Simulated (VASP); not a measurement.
# Zn3N4 (Pm-3m) in VASP: notebook

Runs on Zn3N4. Level: PBE. Tasks: single point.

Program: VASP 6.6.1. These are calculated values, not measurements. Logs are shortened: lines on timing, memory, paths and dates and some standing lists are left out, and cuts for length are marked.

## 1. The cell of the first run

The structure is cubic, space group Pm-3m (No. 221). Conventional cell: a = 4.207 Å, b = 4.207 Å, c = 4.207 Å, α = 90.00°, β = 90.00°, γ = 90.00°. Within 2.8 Å of Zn (site symmetry 4/mmm) lie 6 N at 2.10 Å. N (site symmetry m-3m) has 6 Zn at 2.10 Å within 2.8 Å. Within 2.8 Å of N (site symmetry 4/mmm) lie 4 Zn at 2.10 Å.

The cell was generated, and may not be a known phase.

## 2. Single point, PBE

File INCAR:

```
PREC = Accurate
ENCUT = 600
EDIFF = 1E-6
ISMEAR = 0
SIGMA = 0.1
LREAL = F
LASPH = T
NELM = 120
ALGO = Normal
ISIF = 2
LWAVE = F
LCHARG = F
GGA = PE
NBANDS = 37
GGA_COMPAT = F
```

File KPOINTS:

```
regular mesh
0
Gamma
  4 4 4
```

File POSCAR:

```
Zn3N4
1.0
    4.2069517991      0.0000000000      0.0000000000
    0.0000000000      4.2069517991      0.0000000000
    0.0000000000      0.0000000000      4.2069517991
Zn N
3 4
Direct
    0.5000000000      0.5000000000      0.0000000000
    0.0000000000      0.5000000000      0.5000000000
    0.5000000000      0.0000000000      0.5000000000
    0.5000000000      0.5000000000      0.5000000000
    0.5000000000      0.0000000000      0.0000000000
    0.0000000000      0.5000000000      0.0000000000
    0.0000000000      0.0000000000      0.5000000000
```

Potentials or basis: VASP PAW PBE potentials, release 64 (Zn, N).

Command:

```console
$ cat potpaw_PBE.64/Zn/POTCAR potpaw_PBE.64/N/POTCAR > POTCAR
$ mpirun -np 1 vasp_std > vasp.out
```

OUTCAR:

```text
PREC = Accurate
   ENCUT = 600
   EDIFF = 1E-6
   ISMEAR = 0
   LREAL = F
   LASPH = T
   NELM = 120
   ISIF = 2
   GGA = PE

 ion  position               nearest neighbor table
   1  0.500  0.500  0.000-   4 2.10   5 2.10   6 2.10   4 2.10   5 2.10   6 2.10   3 2.97   3 2.97
                             3 2.97   2 2.97   3 2.97   2 2.97   2 2.97   2 2.97
   2  0.000  0.500  0.500-   4 2.10   6 2.10   7 2.10   6 2.10   7 2.10   4 2.10   3 2.97   3 2.97
                             1 2.97   1 2.97   3 2.97   1 2.97   1 2.97   3 2.97
   3  0.500  0.000  0.500-   4 2.10   5 2.10   7 2.10   5 2.10   4 2.10   7 2.10   2 2.97   1 2.97
                             2 2.97   1 2.97   1 2.97   2 2.97   1 2.97   2 2.97
   4  0.500  0.500  0.500-   1 2.10   2 2.10   3 2.10   1 2.10   3 2.10   2 2.10
   5  0.500  0.000  0.000-   1 2.10   3 2.10   3 2.10   1 2.10
   6  0.000  0.500  0.000-   1 2.10   2 2.10   2 2.10   1 2.10
   7  0.000  0.000  0.500-   2 2.10   3 2.10   2 2.10   3 2.10

  LATTYP: Found a simple cubic cell.
 ALAT       =     4.2069517991

  Lattice vectors:

 A1 = (   4.2069517991,   0.0000000000,   0.0000000000)
 A2 = (   0.0000000000,   4.2069517991,   0.0000000000)
 A3 = (   0.0000000000,   0.0000000000,   4.2069517991)

Analysis of symmetry for initial positions (statically):
=====================================================================
 Subroutine PRICEL returns:
 Original cell was already a primitive cell.

 Routine SETGRP: Setting up the symmetry group for a
 simple cubic supercell.

 Subroutine GETGRP returns: Found 48 space group operations
 (whereof 48 operations were pure point group operations)
 out of a pool of 48 trial point group operations.

The static configuration has the point symmetry O_h .

Analysis of symmetry for dynamics (positions and initial velocities):
=====================================================================
 Subroutine PRICEL returns:
 Original cell was already a primitive cell.

 Routine SETGRP: Setting up the symmetry group for a
 simple cubic supercell.

 Subroutine GETGRP returns: Found 48 space group operations
 (whereof 48 operations were pure point group operations)
 out of a pool of 48 trial point group operations.

The dynamic configuration has the point symmetry O_h .

 Subroutine INISYM returns: Found 48 space group operations
 (whereof 48 operations are pure point group operations),
 and found     1 'primitive' translations

----------------------------------------------------------------------------------------

                                     Primitive cell

[... 91 lines left out ...]
   ISIF   =      2    stress and relaxation
   ISYM   =      2    0-nonsym 1-usesym 2-fastsym
   POTIM  = 0.5000    time-step for ionic-motion
   TEBEG  =    0.0;   TEEND  =   0.0 temperature during run
   PSTRESS=    0.0 pullay stress
   NELECT =      56.0000    total number of electrons
   NUPDOWN=      -1.0000    fix difference up-down
   EMIN   =  10.00;   EMAX   =-10.00  energy-range for DOS
   EFERMI =   0.00;   METHOD = LEGACY
   ISMEAR =     0;   SIGMA  =   0.10  broadening in eV -4-tet -1-fermi 0-gaus
   EFERMI_NEDOS =   21; number of points for ismear=-14 and -15
   IALGO  =     38    algorithm
   IMIX   =      4    mixing-type and parameters
     AMIX     =   0.40;   BMIX     =  1.00
     AMIX_MAG =   1.60;   BMIX_MAG =  1.00
  volume/ion in A,a.u.               =      10.64        71.78
  Fermi-wavevector in a.u.,A,eV,Ry     =   1.488801  2.813426 30.157698  2.216528
  Thomas-Fermi vector in A             =   2.601790
   LORBIT       =      0    0 simple, 1 ext, 2 COOP (PROOUT), +10 PAW based schemes
   GGA     = PE    functional components
   LHFCALC =     F    Hartree Fock is set to
   AEXX    =    0.0000 exact exchange contribution
   IVDW    =     0    specifies the selected vdW correction
   LEPSILON=     F    determine dielectric tensor
   LRPA    =     F    only Hartree local field effects (RPA)
 non-spin polarized calculation
 Gauss-broadening in eV      SIGMA  =   0.10
  energy-cutoff  :      600.00
  volume of cell :       74.46
 maximum number of plane-waves:      2517
 NGX is ok and might be reduce to    36

 number of electron      56.0000063 magnetization

 Free energy of the ion-electron system (eV)
  ---------------------------------------------------
  ext. energy  EPLUGINS =         0.00000000
  ---------------------------------------------------
  free energy    TOTEN  =       -27.01298298 eV

  energy without entropy =      -26.98076560  energy(sigma->0) =      -26.99687429

 E-fermi :   2.4169     XC(G=0): -11.6978

 val. band max:        2.3939642096   @ k =   0.5000   0.2500   0.2500
 cond. band min:       2.4381746820   @ k =   0.5000   0.2500   0.2500
 fundamental gap:      0.0442104724
 Fermi energy:         2.4168686105

 k-point     1 :       0.0000    0.0000    0.0000
  band No.  band energies     occupation
      1     -13.2789      2.00000
      2     -10.9067      2.00000
      3     -10.6152      2.00000
      4     -10.6152      2.00000
      5      -3.9195      2.00000
      6      -3.9195      2.00000
[... 389 lines left out ...]
     36      13.9658      0.00000
     37      13.9658      0.00000

------------------------ aborting loop because EDIFF is reached ----------------------------------------

  FORCE on cell =-STRESS in cart. coord.  units (eV):
  Direction    XX          YY          ZZ          XY          YZ          ZX
  --------------------------------------------------------------------------------------
  -------------------------------------------------------------------------------------
  Total        0.3719531      0.3719531      0.3719531     -0.0000000      0.0000000      0.0000000
  in kB        8.0037987      8.0037987      8.0037987     -0.0000000      0.0000000      0.0000000
  external PRESSURE =       8.0037987 kB  Pullay stress =       0.0000000 kB

 VOLUME and BASIS-vectors are now :
 -----------------------------------------------------------------------------
  energy-cutoff  :      600.00
  volume of cell :       74.46
      direct lattice vectors                 reciprocal lattice vectors
     4.206951799  0.000000000  0.000000000     0.237701796  0.000000000  0.000000000
     0.000000000  4.206951799  0.000000000     0.000000000  0.237701796  0.000000000
     0.000000000  0.000000000  4.206951799     0.000000000  0.000000000  0.237701796

 POSITION                                       TOTAL-FORCE (eV/Angst)
 -----------------------------------------------------------------------------------
      2.10348      2.10348      0.00000         0.000000      0.000000      0.000000
      0.00000      2.10348      2.10348         0.000000      0.000000      0.000000
      2.10348      0.00000      2.10348         0.000000      0.000000      0.000000
      2.10348      2.10348      2.10348         0.000000      0.000000      0.000000
      2.10348      0.00000      0.00000         0.000000      0.000000      0.000000
      0.00000      2.10348      0.00000         0.000000      0.000000      0.000000
      0.00000      0.00000      2.10348         0.000000      0.000000      0.000000
 -----------------------------------------------------------------------------------
    total drift:                                0.000000      0.000000      0.000000

  FREE ENERGIE OF THE ION-ELECTRON SYSTEM (eV)
  ---------------------------------------------------
  free  energy   TOTEN  =       -27.0129829805 eV

  energy  without entropy=      -26.9807656037  energy(sigma->0) =      -26.99687429
```

stdout:

```text
POSCAR found type information on POSCAR ZnN
 POSCAR found :  2 types and       7 ions
 scaLAPACK will be used
 LDA part: xc-table for (Slater+PW92), standard interpolation
 POSCAR, INCAR and KPOINTS ok, starting setup
 FFT: planning ... GRIDC
 FFT: planning ... GRID_SOFT
 FFT: planning ... GRID
 WAVECAR not read
 entering main loop
```

It took 62 s on 1 thread of Intel Xeon 8481C, shared host; peak memory 0.2 GiB.

What came out:

- Free energy: -27.0130 eV
- Pressure: 0.8 GPa
- Band gap on the k mesh: zero (bands 28 and 29 overlap by 2.03 eV)

Caveat: the k points lie up to 0.37 Å⁻¹ apart, too coarse for converged energies and pressures of a metal.

## 3. Single point, PBE

This run uses another cell than the first one, of 9.84 Å³/atom.

File INCAR:

```
SYSTEM = Zn3N4
PREC = Accurate ; ENCUT = 600
EDIFF = 1E-6 ; ISMEAR = 0
SIGMA = 0.1 ; LREAL = .False.
LASPH = .True. ; NELM = 120
ALGO = Normal ; ISIF = 2
LWAVE = .False. ; LCHARG = .True.
GGA = PE ; LELF = .True.
LVHAR = .True. ; NBANDS = 37
GGA_COMPAT = .False.
```

File KPOINTS:

```
regular mesh
0
Gamma
  4 4 4
  0 0 0
```

POSCAR, as its differences from that of step 2:

```diff
@@ -2,5 +2,5 @@
 1.0
-    4.2069517991      0.0000000000      0.0000000000
-    0.0000000000      4.2069517991      0.0000000000
-    0.0000000000      0.0000000000      4.2069517991
+    4.0995938000      0.0000000000      0.0000000000
+    0.0000000000      4.0995938000      0.0000000000
+    0.0000000000      0.0000000000      4.0995938000
 Zn N
```

Potentials or basis: VASP PAW PBE potentials, release 64 (Zn, N).

Command:

```console
$ cat potpaw_PBE.64/Zn/POTCAR potpaw_PBE.64/N/POTCAR > POTCAR
$ mpirun -np 1 vasp_std > vasp.out
```

Wall time 47 s (1 thread of Intel Xeon 8481C, shared host); peak memory 0.2 GiB.

The run converged. Its results:

```yaml
Free_energy: -26.7536 eV
Pressure: 14.5 GPa
Band_gap_on_the_k_mesh: zero (bands 28 and 29 overlap by 2.32 eV)
```

Levels at points of the mesh, in eV from the Fermi level:
| k point | band 26 | band 27 | band 28 | band 29 | band 30 | band 31 |
| --- | --- | --- | --- | --- | --- | --- |
| (0.00, 0.00, 0.00) | -1.46 | -1.46 | -1.46 | 0.41 | 0.41 | 0.41 |
| (0.50, 0.00, 0.00) | -1.47 | -1.16 | -1.16 | -1.14 | 0.03 | 0.03 |
| (0.50, 0.50, 0.00) | -1.97 | -0.48 | 0.56 | 1.02 | 1.08 | 1.08 |
| (0.50, 0.50, 0.50) | 1.18 | 1.18 | 1.18 | 1.23 | 1.23 | 1.23 |

Caveat: the k points lie up to 0.38 Å⁻¹ apart, too coarse for converged energies and pressures of a metal.

The gap in the log of VASP goes by the Fermi energy; the results here count the filled bands.